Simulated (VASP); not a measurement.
# MoSe (Fm-3m) in VASP: single point with PBEsol-based screened hybrid with 25 % exact exchange

Aim: the single point of MoSe with PBEsol-based screened hybrid with 25 % exact exchange.

Everything below comes from runs of VASP 6.6.1. Logs are shortened: lines on timing, memory, paths and dates and some standing lists are left out, and cuts for length are marked.

## 1. The cell of the first run

It takes space group Fm-3m (No. 225, cubic). The conventional cell has a = 5.786 Å, b = 5.786 Å, c = 5.786 Å, α = 90.00°, β = 90.00°, γ = 90.00°. Within 3.8 Å of Mo (site symmetry m-3m) lie 6 Se at 2.89 Å. Se (site symmetry m-3m) has 6 Mo at 2.89 Å within 3.8 Å.

## 2. Single point, PBEsol-based screened hybrid with 25 % exact exchange

File POSCAR:

```
MoSe
1.0
    0.0000000000      2.8928795100      2.8928795100
    2.8928795100      0.0000000000      2.8928795100
    2.8928795100      2.8928795100      0.0000000000
Mo Se
1 1
Direct
    0.0000000000      0.0000000000      0.0000000000
    0.5000000000      0.5000000000      0.5000000000
```

File INCAR.step1:

```
SYSTEM = MoSe
PREC = Accurate
ENCUT = 450
EDIFF = 1E-5
ISMEAR = -1
SIGMA = 0.05
LREAL = .False.
LASPH = .True.
NELM = 300
ALGO = All
ISIF = 2
LWAVE = .True.
LCHARG = .False.
NBANDS = 17
GGA = PE
GGA_COMPAT = .False.
ISEARCH = 1
KPAR = 4
```

File INCAR.step2:

```
SYSTEM = MoSe
PREC = Accurate
ENCUT = 450
EDIFF = 1E-6
ISMEAR = -1
SIGMA = 0.05
LREAL = .False.
LASPH = .True.
NELM = 300
ALGO = All
ISIF = 2
LWAVE = .False.
LCHARG = .False.
GGA = PS
LHFCALC = .True.
AEXX = 0.25
HFSCREEN = 0.207
PRECFOCK = Normal
NBANDS = 17
ISTART = 1
GGA_COMPAT = .False.
ISEARCH = 1
KPAR = 4
```

File KPOINTS:

```
regular mesh
0
Gamma
  4 4 4
  0 0 0
```

Potentials or basis: VASP PAW PBE potentials, release 64 (Mo_sv, Se).

On the command line:

```console
cat potpaw_PBE.64/Mo_sv/POTCAR potpaw_PBE.64/Se/POTCAR > POTCAR
cp INCAR.step1 INCAR
mpirun -np 4 vasp_std > vasp.out
cp INCAR.step2 INCAR
mpirun -np 4 vasp_std > vasp.out
```

OUTCAR:

```text
SYSTEM = MoSe
   PREC = Accurate
   ENCUT = 450
   EDIFF = 1E-6
   ISMEAR = -1
   LREAL = .False.
   LASPH = .True.
   NELM = 300
   ISIF = 2
   GGA = PS
   LHFCALC = .True.
   AEXX = 0.25
   HFSCREEN = 0.207
   PRECFOCK = Normal
   ISTART = 1

 ion  position               nearest neighbor table
   1  0.000  0.000  0.000-   2 2.89   2 2.89   2 2.89   2 2.89   2 2.89   2 2.89
   2  0.500  0.500  0.500-   1 2.89   1 2.89   1 2.89   1 2.89   1 2.89   1 2.89

  LATTYP: Found a face centered cubic cell.
 ALAT       =     5.7857590200

  Lattice vectors:

 A1 = (   0.0000000000,   2.8928795100,   2.8928795100)
 A2 = (   2.8928795100,   0.0000000000,   2.8928795100)
 A3 = (   2.8928795100,   2.8928795100,   0.0000000000)

Analysis of symmetry for initial positions (statically):
=====================================================================
 Subroutine PRICEL returns:
 Original cell was already a primitive cell.

 Routine SETGRP: Setting up the symmetry group for a
 face centered cubic supercell.

 Subroutine GETGRP returns: Found 48 space group operations
 (whereof 48 operations were pure point group operations)
 out of a pool of 48 trial point group operations.

The static configuration has the point symmetry O_h .

Analysis of symmetry for dynamics (positions and initial velocities):
=====================================================================
 Subroutine PRICEL returns:
 Original cell was already a primitive cell.

 Routine SETGRP: Setting up the symmetry group for a
 face centered cubic supercell.

 Subroutine GETGRP returns: Found 48 space group operations
 (whereof 48 operations were pure point group operations)
 out of a pool of 48 trial point group operations.

The dynamic configuration has the point symmetry O_h .

 Subroutine INISYM returns: Found 48 space group operations
 (whereof 48 operations are pure point group operations),
 and found     1 'primitive' translations

----------------------------------------------------------------------------------------

                                     Primitive cell

  volume of cell :      48.4196

  direct lattice vectors                    reciprocal lattice vectors
     0.000000000  2.892879510  2.892879510    -0.172838170  0.172838170  0.172838170
     2.892879510  0.000000000  2.892879510     0.172838170 -0.172838170  0.172838170
     2.892879510  2.892879510  0.000000000     0.172838170  0.172838170 -0.172838170

  length of vectors
     4.091149437  4.091149437  4.091149437     0.299364492  0.299364492  0.299364492

  position of ions in fractional coordinates (direct lattice)
     0.000000000  0.000000000  0.000000000
     0.500000000  0.500000000  0.500000000

  ion indices of the primitive-cell ions
   primitive index   ion index
                 1           1
                 2           2

----------------------------------------------------------------------------------------

 KPOINTS: regular mesh

Automatic generation of k-mesh.
 Grid dimensions read from file:
 generate k-points for:    4    4    4

 Generating k-lattice:

  Cartesian coordinates                     Fractional coordinates (reciprocal lattice)
    -0.043209542  0.043209542  0.043209542     0.250000000  0.000000000  0.000000000
     0.043209542 -0.043209542  0.043209542     0.000000000  0.250000000  0.000000000
     0.043209542  0.043209542 -0.043209542     0.000000000  0.000000000  0.250000000

  Length of vectors
     0.074841123  0.074841123  0.074841123

  Shift w.r.t. Gamma in fractional coordinates (k-lattice)
     0.000000000  0.000000000  0.000000000

 Subroutine IBZKPT returns following result:
 ===========================================

 Found      8 irreducible k-points:

 Following reciprocal coordinates:
            Coordinates               Weight
  0.000000  0.000000  0.000000      1.000000
  0.250000  0.000000  0.000000      8.000000
  0.500000  0.000000  0.000000      4.000000
  0.250000  0.250000  0.000000      6.000000
  0.500000  0.250000  0.000000     24.000000
 -0.250000  0.250000  0.000000     12.000000
  0.500000  0.500000  0.000000      3.000000
 -0.250000  0.500000  0.250000      6.000000
   k-points           NKPTS =      8   k-points in BZ     NKDIM =     64   number of bands    NBANDS=     17
   number of dos      NEDOS =    301   number of ions     NIONS =      2
   total plane-waves  NPLWV =  21952
   dimension x,y,z NGX =    28 NGY =   28 NGZ =   28
   dimension x,y,z NGXF=    56 NGYF=   56 NGZF=   56
   ions per type =               1   1
   NGX,Y,Z   is equivalent  to a cutoff of  11.38, 11.38, 11.38 a.u.
   NGXF,Y,Z  is equivalent  to a cutoff of  22.76, 22.76, 22.76 a.u.
 SYSTEM =  MoSe
   PREC   = accura    normal or accurate (medium, high low for compatibility)
   ISTART =      1    job   : 0-new  1-cont  2-samecut
   ICHARG =      0    charge: 1-file 2-atom 10-const
   ISPIN  =      1    spin polarized calculation?
   LNONCOLLINEAR =      F non collinear calculations
   LSORBIT =      F    spin-orbit coupling
   LASPH  =      T    aspherical Exc in radial PAW
   ENCUT  =  450.0 eV  33.07 Ry    5.75 a.u.   7.08  7.08  7.08*2*pi/ulx,y,z
   NELM   =    300;   NELMIN=  2; NELMDL=  0     # of ELM steps
   EDIFF  = 0.1E-05   stopping-criterion for ELM
   LREAL  =      F    real-space projection
   EDIFFG = 0.1E-04   stopping-criterion for IOM
   NSW    =      0    number of steps for IOM
   IBRION =     -1    ionic relax: 0-MD 1-quasi-New 2-CG
   NFREE  =      0    steps in history (QN), initial steepest desc. (CG)
   ISIF   =      2    stress and relaxation
   ISYM   =      3    0-nonsym 1-usesym 2-fastsym
   POTIM  = 0.5000    time-step for ionic-motion
   TEBEG  =    0.0;   TEEND  =   0.0 temperature during run
   PSTRESS=    0.0 pullay stress
   NELECT =      20.0000    total number of electrons
   NUPDOWN=      -1.0000    fix difference up-down
   EMIN   =  10.00;   EMAX   =-10.00  energy-range for DOS
   EFERMI =   0.00;   METHOD = LEGACY
   ISMEAR =    -1;   SIGMA  =   0.05  broadening in eV -4-tet -1-fermi 0-gaus
   EFERMI_NEDOS =   21; number of points for ismear=-14 and -15
   IALGO  =     58    algorithm
   IMIX   =      4    mixing-type and parameters
     AMIX     =   0.40;   BMIX     =  1.00
     AMIX_MAG =   1.60;   BMIX_MAG =  1.00
  volume/ion in A,a.u.               =      24.21       163.38
  Fermi-wavevector in a.u.,A,eV,Ry     =   1.219208  2.303969 20.224628  1.486468
  Thomas-Fermi vector in A             =   2.354468
   LORBIT       =      0    0 simple, 1 ext, 2 COOP (PROOUT), +10 PAW based schemes
   GGA     = PS    functional components
   LHFCALC =     T    Hartree Fock is set to
   PRECFOCK=normal    Normal, Fast or Accurate (Low or Medium for compatibility)
   ENCUT4O =  -1.0   cutoff for four orbital integrals eV
   NKREDX  =     1    reduce k-point grid by
   NKREDY  =     1    reduce k-point grid by
   NKREDZ  =     1    reduce k-point grid by
   AEXX    =    0.2500 exact exchange contribution
   HFSCREEN=    0.2070 screening length (either q_TF or 0.3 A-1)
   HFSCREENC=   0.2070 screening length for correlation (either q_TF or 0.3 A-1)
   ENCUTFOCK=  -1.0 apply spherical cutoff to Coloumb kernel
   IVDW    =     0    specifies the selected vdW correction
   LEPSILON=     F    determine dielectric tensor
   LRPA    =     F    only Hartree local field effects (RPA)
 non-spin polarized calculation
  energy-cutoff  :      450.00
  volume of cell :       48.42
 maximum number of plane-waves:      1067
  NGX = 24; NGY = 24; NGZ = 24
   NGX = 15   NGY = 15   NGZ = 15

 number of electron      20.0000003 magnetization

 Free energy of the ion-electron system (eV)
  ---------------------------------------------------
  ext. energy  EPLUGINS =         0.00000000
  ---------------------------------------------------
  free energy    TOTEN  =       -15.11390933 eV

  energy without entropy =      -15.06471256  energy(sigma->0) =      -15.08931095

 E-fermi :   5.7155     XC(G=0):  -8.6012

 val. band max:        5.7130879229   @ k =   0.5000   0.2500   0.0000
 cond. band min:       5.7875283900   @ k =   0.2500   0.2500   0.0000
 fundamental gap:      0.0744404671
 Fermi energy:         5.7154556695

 k-point     1 :       0.0000    0.0000    0.0000
  band No.  band energies     occupation
      1     -59.7298      2.00000
      2     -32.3790      2.00000
      3     -32.3788      2.00000
      4     -32.3786      2.00000
      5     -10.0912      2.00000
      6       3.3113      2.00000
[... 9 lines left out ...]
     16      16.5815      0.00000
     17      16.5817      0.00000

 k-point     2 :       0.2500    0.0000    0.0000
  band No.  band energies     occupation
      1     -59.7288      2.00000
      2     -32.4001      2.00000
      3     -32.3826      2.00000
      4     -32.3824      2.00000
      5      -9.6873      2.00000
      6       0.5279      2.00000
[... 9 lines left out ...]
     16      14.3220      0.00000
     17      14.3221      0.00000

 k-point     3 :       0.5000    0.0000    0.0000
  band No.  band energies     occupation
      1     -59.7280      2.00000
      2     -32.4218      2.00000
      3     -32.3864      2.00000
      4     -32.3862      2.00000
      5      -9.2112      2.00000
      6      -1.0979      2.00000
[... 9 lines left out ...]
     16      11.9991      0.00000
     17      14.5834      0.00000

 k-point     4 :       0.2500    0.2500    0.0000
  band No.  band energies     occupation
      1     -59.7285      2.00000
      2     -32.3978      2.00000
      3     -32.3894      2.00000
      4     -32.3891      2.00000
      5      -9.6331      2.00000
      6       0.2950      2.00000
[... 9 lines left out ...]
     16      14.1959      0.00000
     17      15.0677      0.00000

 k-point     5 :       0.5000    0.2500    0.0000
  band No.  band energies     occupation
      1     -59.7277      2.00000
      2     -32.4152      2.00000
      3     -32.3981      2.00000
      4     -32.3939      2.00000
      5      -9.2677      2.00000
      6      -0.2470      2.00000
[... 9 lines left out ...]
     16      14.1221      0.00000
     17      14.6343      0.00000

 k-point     6 :      -0.2500    0.2500    0.0000
  band No.  band energies     occupation
      1     -59.7280      2.00000
      2     -32.4104      2.00000
      3     -32.3986      2.00000
      4     -32.3869      2.00000
      5      -9.3248      2.00000
      6      -0.3417      2.00000
[... 9 lines left out ...]
     16      12.8990      0.00000
     17      13.3418      0.00000

 k-point     7 :       0.5000    0.5000    0.0000
  band No.  band energies     occupation
      1     -59.7273      2.00000
      2     -32.4183      2.00000
      3     -32.4011      2.00000
      4     -32.4008      2.00000
      5      -9.3177      2.00000
      6       0.1201      2.00000
[... 9 lines left out ...]
     16      15.0208      0.00000
     17      17.4307      0.00000

 k-point     8 :      -0.2500    0.5000    0.2500
  band No.  band energies     occupation
      1     -59.7274      2.00000
      2     -32.4092      2.00000
      3     -32.4090      2.00000
      4     -32.4003      2.00000
      5      -9.2133      2.00000
      6       0.6383      2.00000
[... 9 lines left out ...]
     16      13.5007      0.00000
     17      13.5009      0.00000

------------------------ aborting loop because EDIFF is reached ----------------------------------------

  FORCE on cell =-STRESS in cart. coord.  units (eV):
  Direction    XX          YY          ZZ          XY          YZ          ZX
  --------------------------------------------------------------------------------------
  -------------------------------------------------------------------------------------
  Total       -7.9786122     -7.9786122     -7.9786122      0.0000000      0.0000000     -0.0000000
  in kB     -264.0078910   -264.0078910   -264.0078910      0.0000000      0.0000000     -0.0000000
  external PRESSURE =    -264.0078910 kB  Pullay stress =       0.0000000 kB

 VOLUME and BASIS-vectors are now :
 -----------------------------------------------------------------------------
  energy-cutoff  :      450.00
  volume of cell :       48.42
      direct lattice vectors                 reciprocal lattice vectors
     0.000000000  2.892879510  2.892879510    -0.172838170  0.172838170  0.172838170
     2.892879510  0.000000000  2.892879510     0.172838170 -0.172838170  0.172838170
     2.892879510  2.892879510  0.000000000     0.172838170  0.172838170 -0.172838170

 POSITION                                       TOTAL-FORCE (eV/Angst)
 -----------------------------------------------------------------------------------
      0.00000      0.00000      0.00000         0.000000     -0.000000      0.000000
      2.89288      2.89288      2.89288        -0.000000      0.000000     -0.000000
 -----------------------------------------------------------------------------------
    total drift:                                0.000000      0.000000      0.000000

  FREE ENERGIE OF THE ION-ELECTRON SYSTEM (eV)
  ---------------------------------------------------
  free  energy   TOTEN  =       -15.1139093320 eV

  energy  without entropy=      -15.0647077082  energy(sigma->0) =      -15.08930852
```

Run time: 8.5 min. Hardware: 4 MPI ranks of Intel Xeon Platinum 8259CL at 2.50GHz (Skylake/Cascade Lake), shared host; peak memory 0.25 GiB.

What came out:

* Free energy: -15.1139 eV
* Pressure: -26.4 GPa
* Band gap on the k mesh: zero (bands 10 and 11 overlap by 1.52 eV)

Caveat: the k points lie up to 0.47 Å⁻¹ apart, too coarse for converged energies and pressures of a metal; the PAW data sets were made with another functional, which shifts forces and pressure a little.

The gap in the log of VASP goes by the Fermi energy; the results here count the filled bands.